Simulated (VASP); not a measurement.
# Ge (I4_1/amd) in VASP: notebook

Ge is run at these levels: PBEsol; tasks: single point.

All numbers are computed with VASP 6.6.1; they aren't measurements. Logs are shortened: lines on timing, memory, paths and dates and some standing lists are left out, and cuts for length are marked.

## (1) The cell of the first run

It takes space group I4_1/amd (No. 141, tetragonal). Conventional cell: a = 4.126 Å, b = 4.126 Å, c = 5.369 Å, α = 90.00°, β = 90.00°, γ = 90.00°. Ge (site symmetry -4m2) has 4 Ge at 2.46 Å within 3.2 Å.

## (2) Single point, PBEsol

INCAR reads:

```
SYSTEM = Ge
PREC     = Accurate       ! precision mode
ENCUT    = 500            ! plane-wave cutoff, eV
EDIFF    = 1E-6           ! SCF threshold, eV
ISMEAR   = 0              ! smearing method
SIGMA    = 0.15           ! smearing width, eV
LREAL    = .False.        ! projectors in reciprocal space
LASPH    = .True.         ! aspherical terms in the spheres
NELM     = 120            ! most SCF steps
ALGO     = Normal         ! electronic algorithm
ISIF     = 2              ! what is computed and relaxed
LWAVE    = .False.        ! write WAVECAR
LCHARG   = .False.        ! write CHGCAR
GGA      = PS             ! functional
NBANDS   = 21             ! bands
GGA_COMPAT= .False.
```

KPOINTS reads:

```
regular mesh
0
Gamma
  20 20 20
  0 0 0
```

POSCAR reads:

```
Ge
1.0
    0.0000000000      2.9178627698      2.6844337482
    2.9178627698      0.0000000000      2.6844337482
    2.9178627698      2.9178627698      0.0000000000
Ge
2
Direct
    0.5000000000      0.5000000000      0.5000000000
    0.7500000000      0.7500000000      0.7500000000
```

Potentials or basis: VASP PAW PBE potentials, release 64 (Ge_d).

Command:

```bash
$ cat potpaw_PBE.64/Ge_d/POTCAR > POTCAR
$ mpirun -np 1 vasp_std > vasp.out
```

OUTCAR:

```text
SYSTEM = Ge
   PREC = Accurate
   ENCUT = 500
   EDIFF = 1E-6
   ISMEAR = 0
   LREAL = .False.
   LASPH = .True.
   NELM = 120
   ISIF = 2
   GGA = PS

 ion  position               nearest neighbor table
   1  0.500  0.500  0.500-   2 2.46   2 2.46   2 2.46   2 2.46
   2  0.750  0.750  0.750-   1 2.46   1 2.46   1 2.46   1 2.46

  LATTYP: Found a body centered tetragonal cell.
 ALAT       =     4.1264811022
 C/A-ratio  =     1.3010764774

  Lattice vectors:

 A1 = (   0.0000000000,  -2.9178627698,  -2.6844337482)
 A2 = (   0.0000000000,   2.9178627698,  -2.6844337482)
 A3 = (   2.9178627698,   0.0000000000,   2.6844337482)

Analysis of symmetry for initial positions (statically):
=====================================================================
 Subroutine PRICEL returns:
 Original cell was already a primitive cell.

 Routine SETGRP: Setting up the symmetry group for a
 body centered tetragonal supercell.

 Subroutine GETGRP returns: Found 16 space group operations
 (whereof  8 operations were pure point group operations)
 out of a pool of 16 trial point group operations.

The static configuration has the point symmetry D_2d.
 The point group associated with its full space group is D_4h.

Analysis of symmetry for dynamics (positions and initial velocities):
=====================================================================
 Subroutine PRICEL returns:
 Original cell was already a primitive cell.

 Routine SETGRP: Setting up the symmetry group for a
 body centered tetragonal supercell.

 Subroutine GETGRP returns: Found 16 space group operations
 (whereof  8 operations were pure point group operations)
 out of a pool of 16 trial point group operations.

The dynamic configuration has the point symmetry D_2d.
 The point group associated with its full space group is D_4h.

 Subroutine INISYM returns: Found 16 space group operations
 (whereof  8 operations are pure point group operations),
 and found     1 'primitive' translations

----------------------------------------------------------------------------------------

                                     Primitive cell

  volume of cell :      45.7101

  direct lattice vectors                    reciprocal lattice vectors
     0.000000000  2.917862770  2.684433748    -0.171358299  0.171358299  0.186259020
     2.917862770  0.000000000  2.684433748     0.171358299 -0.171358299  0.186259020
     2.917862770  2.917862770  0.000000000     0.171358299  0.171358299 -0.186259020

  length of vectors
     3.964859101  3.964859101  4.126481102     0.305646455  0.305646455  0.305646455

  position of ions in fractional coordinates (direct lattice)
     0.500000000  0.500000000  0.500000000
     0.750000000  0.750000000  0.750000000

  ion indices of the primitive-cell ions
   primitive index   ion index
                 1           1
                 2           2

----------------------------------------------------------------------------------------

 KPOINTS: regular mesh

Automatic generation of k-mesh.
 Grid dimensions read from file:
 generate k-points for:   20   20   20

 Generating k-lattice:

  Cartesian coordinates                     Fractional coordinates (reciprocal lattice)
    -0.008567915  0.008567915  0.009312951     0.050000000  0.000000000  0.000000000
     0.008567915 -0.008567915  0.009312951     0.000000000  0.050000000  0.000000000
     0.008567915  0.008567915 -0.009312951    -0.000000000 -0.000000000  0.050000000

  Length of vectors
     0.015282323  0.015282323  0.015282323

  Shift w.r.t. Gamma in fractional coordinates (k-lattice)
     0.000000000  0.000000000  0.000000000

 Subroutine IBZKPT returns following result:
 ===========================================

 Found    641 irreducible k-points:

 Following reciprocal coordinates:
            Coordinates               Weight
  0.000000  0.000000  0.000000      1.000000
  0.050000  0.000000  0.000000      8.000000
  0.100000  0.000000  0.000000      8.000000
  0.150000 -0.000000  0.000000      8.000000
  0.200000  0.000000  0.000000      8.000000
  0.250000  0.000000  0.000000      8.000000
[... 16 lines left out ...]
 -0.400000  0.050000  0.000000      8.000000
 -0.350000  0.050000  0.000000      8.000000
 [... further k-points ...]
   k-points           NKPTS =    641   k-points in BZ     NKDIM =    641   number of bands    NBANDS=     21
   number of dos      NEDOS =    301   number of ions     NIONS =      2
   total plane-waves  NPLWV =  27000
   dimension x,y,z NGX =    30 NGY =   30 NGZ =   30
   dimension x,y,z NGXF=    60 NGYF=   60 NGZF=   60
   ions per type =               2
   NGX,Y,Z   is equivalent  to a cutoff of  12.58, 12.58, 12.09 a.u.
   NGXF,Y,Z  is equivalent  to a cutoff of  25.16, 25.16, 24.17 a.u.
 SYSTEM =  Ge
   PREC   = accura    normal or accurate (medium, high low for compatibility)
   ISTART =      0    job   : 0-new  1-cont  2-samecut
   ICHARG =      2    charge: 1-file 2-atom 10-const
   ISPIN  =      1    spin polarized calculation?
   LNONCOLLINEAR =      F non collinear calculations
   LSORBIT =      F    spin-orbit coupling
   LASPH  =      T    aspherical Exc in radial PAW
   ENCUT  =  500.0 eV  36.75 Ry    6.06 a.u.   7.23  7.23  7.52*2*pi/ulx,y,z
   NELM   =    120;   NELMIN=  2; NELMDL= -5     # of ELM steps
   EDIFF  = 0.1E-05   stopping-criterion for ELM
   LREAL  =      F    real-space projection
   EDIFFG = 0.1E-04   stopping-criterion for IOM
   NSW    =      0    number of steps for IOM
   IBRION =     -1    ionic relax: 0-MD 1-quasi-New 2-CG
   NFREE  =      0    steps in history (QN), initial steepest desc. (CG)
   ISIF   =      2    stress and relaxation
   ISYM   =      2    0-nonsym 1-usesym 2-fastsym
   POTIM  = 0.5000    time-step for ionic-motion
   TEBEG  =    0.0;   TEEND  =   0.0 temperature during run
   PSTRESS=    0.0 pullay stress
   NELECT =      28.0000    total number of electrons
   NUPDOWN=      -1.0000    fix difference up-down
   EMIN   =  10.00;   EMAX   =-10.00  energy-range for DOS
   EFERMI =   0.00;   METHOD = LEGACY
   ISMEAR =     0;   SIGMA  =   0.15  broadening in eV -4-tet -1-fermi 0-gaus
   EFERMI_NEDOS =   21; number of points for ismear=-14 and -15
   IALGO  =     38    algorithm
   IMIX   =      4    mixing-type and parameters
     AMIX     =   0.40;   BMIX     =  1.00
     AMIX_MAG =   1.60;   BMIX_MAG =  1.00
  volume/ion in A,a.u.               =      22.86       154.23
  Fermi-wavevector in a.u.,A,eV,Ry     =   1.390348  2.627376 26.300963  1.933066
  Thomas-Fermi vector in A             =   2.514291
   LORBIT       =      0    0 simple, 1 ext, 2 COOP (PROOUT), +10 PAW based schemes
   GGA     = PS    functional components
   LHFCALC =     F    Hartree Fock is set to
   AEXX    =    0.0000 exact exchange contribution
   IVDW    =     0    specifies the selected vdW correction
   LEPSILON=     F    determine dielectric tensor
   LRPA    =     F    only Hartree local field effects (RPA)
 non-spin polarized calculation
 Gauss-broadening in eV      SIGMA  =   0.15
  energy-cutoff  :      500.00
  volume of cell :       45.71
 maximum number of plane-waves:      1187
 NGX is ok and might be reduce to    30

 number of electron      28.0000035 magnetization

 Free energy of the ion-electron system (eV)
  ---------------------------------------------------
  ext. energy  EPLUGINS =         0.00000000
  ---------------------------------------------------
  free energy    TOTEN  =        -9.83316122 eV

  energy without entropy =       -9.83205636  energy(sigma->0) =       -9.83260879

 E-fermi :   4.8196     XC(G=0): -10.0924

 val. band max:        4.8095579613   @ k =  -0.0500   0.0000   0.0500
 cond. band min:       4.8354798806   @ k =   0.4500   0.4500   0.0000
 fundamental gap:      0.0259219193
 Fermi energy:         4.8195503894

 k-point     1 :       0.0000    0.0000    0.0000
  band No.  band energies     occupation
      1     -19.9954      2.00000
      2     -19.9745      2.00000
      3     -19.9745      2.00000
      4     -19.9498      2.00000
      5     -19.9418      2.00000
      6     -19.7545      2.00000
[... 13 lines left out ...]
     20      13.4201      0.00000
     21      14.7171      0.00000

 k-point     2 :       0.0500    0.0000    0.0000
  band No.  band energies     occupation
      1     -19.9959      2.00000
      2     -19.9764      2.00000
      3     -19.9755      2.00000
      4     -19.9472      2.00000
      5     -19.9396      2.00000
      6     -19.7576      2.00000
[... 13 lines left out ...]
     20      13.2152      0.00000
     21      14.1591      0.00000

 k-point     3 :       0.1000    0.0000    0.0000
  band No.  band energies     occupation
      1     -19.9975      2.00000
      2     -19.9804      2.00000
      3     -19.9772      2.00000
      4     -19.9410      2.00000
      5     -19.9341      2.00000
      6     -19.7637      2.00000
[... 13 lines left out ...]
     20      12.8867      0.00000
     21      13.6659      0.00000

 k-point     4 :       0.1500   -0.0000    0.0000
  band No.  band energies     occupation
      1     -20.0005      2.00000
      2     -19.9846      2.00000
      3     -19.9778      2.00000
      4     -19.9336      2.00000
      5     -19.9273      2.00000
      6     -19.7704      2.00000
[... 13 lines left out ...]
     20      12.6724      0.00000
     21      13.3829      0.00000

 k-point     5 :       0.2000    0.0000    0.0000
  band No.  band energies     occupation
      1     -20.0041      2.00000
      2     -19.9880      2.00000
      3     -19.9771      2.00000
      4     -19.9262      2.00000
      5     -19.9204      2.00000
      6     -19.7768      2.00000
[... 13 lines left out ...]
     20      12.6638      0.00000
     21      13.4711      0.00000

 k-point     6 :       0.2500    0.0000    0.0000
  band No.  band energies     occupation
      1     -20.0077      2.00000
      2     -19.9905      2.00000
      3     -19.9755      2.00000
      4     -19.9195      2.00000
      5     -19.9142      2.00000
      6     -19.7824      2.00000
[... 13 lines left out ...]
     20      12.9015      0.00000
     21      13.5824      0.00000

 k-point     7 :       0.3000   -0.0000    0.0000
  band No.  band energies     occupation
      1     -20.0109      2.00000
      2     -19.9922      2.00000
      3     -19.9735      2.00000
      4     -19.9140      2.00000
      5     -19.9092      2.00000
      6     -19.7870      2.00000
[... 13 lines left out ...]
     20      13.3778      0.00000
     21      13.6904      0.00000
[... 291 lines left out ...]
      1     -20.0169      2.00000
      2     -19.9931      2.00000
      3     -19.9650      2.00000
      4     -19.9061      2.00000
      5     -19.9015      2.00000
      6     -19.7932      2.00000
[... 13 lines left out ...]
     20      15.5319      0.00000
     21      15.9974      0.00000

 k-point    21 :       0.5000    0.0500    0.0000
  band No.  band energies     occupation
      1     -20.0178      2.00000
      2     -19.9939      2.00000
      3     -19.9649      2.00000
      4     -19.9040      2.00000
      5     -19.9011      2.00000
      6     -19.7943      2.00000
[... 13 lines left out ...]
     20      15.7153      0.00000
     21      16.3047      0.00000

 k-point    22 :      -0.4500    0.0500    0.0000
  band No.  band energies     occupation
      1     -20.0179      2.00000
      2     -19.9947      2.00000
      3     -19.9659      2.00000
      4     -19.9028      2.00000
      5     -19.9014      2.00000
      6     -19.7947      2.00000
[... 13 lines left out ...]
     20      14.9445      0.00000
     21      15.5247      0.00000

 k-point    23 :      -0.4000    0.0500    0.0000
  band No.  band energies     occupation
      1     -20.0173      2.00000
      2     -19.9953      2.00000
      3     -19.9678      2.00000
      4     -19.9028      2.00000
      5     -19.9025      2.00000
      6     -19.7944      2.00000
[... 13 lines left out ...]
     20      14.6014      0.00000
     21      15.2125      0.00000

 k-point    24 :      -0.3500    0.0500    0.0000
  band No.  band energies     occupation
      1     -20.0159      2.00000
      2     -19.9955      2.00000
      3     -19.9703      2.00000
      4     -19.9045      2.00000
      5     -19.9042      2.00000
      6     -19.7930      2.00000
[... 13 lines left out ...]
     20      13.7601      0.00000
     21      14.6892      0.00000

 [... further k-points ...]

------------------------ aborting loop because EDIFF is reached ----------------------------------------

  FORCE on cell =-STRESS in cart. coord.  units (eV):
  Direction    XX          YY          ZZ          XY          YZ          ZX
  --------------------------------------------------------------------------------------
  -------------------------------------------------------------------------------------
  Total       -0.5175865     -0.5175865      0.8770218      0.0000000      0.0000000      0.0000000
  in kB      -18.1418312    -18.1418312     30.7403338      0.0000000      0.0000000      0.0000000
  external PRESSURE =      -1.8477762 kB  Pullay stress =       0.0000000 kB

 VOLUME and BASIS-vectors are now :
 -----------------------------------------------------------------------------
  energy-cutoff  :      500.00
  volume of cell :       45.71
      direct lattice vectors                 reciprocal lattice vectors
     0.000000000  2.917862770  2.684433748    -0.171358299  0.171358299  0.186259020
     2.917862770  0.000000000  2.684433748     0.171358299 -0.171358299  0.186259020
     2.917862770  2.917862770  0.000000000     0.171358299  0.171358299 -0.186259020

 POSITION                                       TOTAL-FORCE (eV/Angst)
 -----------------------------------------------------------------------------------
      2.91786      2.91786      2.68443         0.000000      0.000000      0.000000
      4.37679      4.37679      4.02665         0.000000      0.000000     -0.000000
 -----------------------------------------------------------------------------------
    total drift:                                0.000000     -0.000000     -0.000000

  FREE ENERGIE OF THE ION-ELECTRON SYSTEM (eV)
  ---------------------------------------------------
  free  energy   TOTEN  =        -9.8331612206 eV

  energy  without entropy=       -9.8320563594  energy(sigma->0) =       -9.83260879
```

Wall time 13 min (1 thread of Oxide Virtual Turin-like, shared host); peak memory 0.49 GiB.

What came out:

```
Free energy            : -9.8332 eV
Pressure               : -0.2 GPa
Band gap on the k mesh : zero (bands 14 and 15 overlap by 0.19 eV)
```

Stress tensor (GPa, compression positive):
```
-1.81  0.00  0.00
 0.00 -1.81  0.00
 0.00  0.00  3.07
```

Caveat: semilocal functionals underestimate gaps, and a narrow one can read as zero; the PAW data sets were made with another functional, which shifts forces and pressure a little.

(Part 1 of 2 ends here.)

The gap in the log of VASP goes by the Fermi energy; the results here count the filled bands.